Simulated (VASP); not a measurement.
Wanted: the native input for a VASP 6.6.1 run.

* Task: single point
* Functional: PBE
* Potentials or basis: VASP PAW PBE potentials, release 64 (Cl)
* Cutoff: 520 eV
* k mesh: 1 × 1 × 1
* Occupations: fermi-dirac, width 0.01 eV
* Spin: no spin polarisation
* Dipole correction: no
* Further INCAR settings: ALGO = Normal; EDIFF = 1e-06; NBANDS = 14

The structure of Cl2 lies in POSCAR:

```
Cl
1.0
   12.0000000000      0.0000000000      0.0000000000
    0.0000000000     12.3000000000      0.0000000000
    0.0000000000      0.0000000000     12.6000000000
Cl
2
Direct
    0.5000000000      0.5000000000      0.4204904951
    0.5000000000      0.5000000000      0.5795095049
```

The input as run:

INCAR

```
  PREC = Accurate
  ENCUT = 520
  EDIFF = 1E-6
  ISMEAR = -1
  SIGMA = 0.01
  LREAL = F
  LASPH = T
  NELM = 80
  ALGO = Normal
  ISIF = 2
  LWAVE = F
  LCHARG = T
  GGA = PE
  LELF = T
  LVHAR = T
  NBANDS = 14
```

KPOINTS

```
Automatic mesh
0
Gamma
  1 1 1
```

Potentials or basis: VASP PAW PBE potentials, release 64 (Cl).

Launch:

```console
$ cat potpaw_PBE.64/Cl/POTCAR > POTCAR
$ mpirun -np 1 vasp_gam > vasp.out
```

It gave:

| Property | Result |
| --- | --- |
| Largest force | 0.183 eV/Å |
| Gap between the frontier levels | 3.00 eV |

It took 2.3 min on 1 thread of Intel(R) Xeon(R) Platinum 8488C (Sapphire Rapids), on a shared host, peak memory 1.2 GiB.
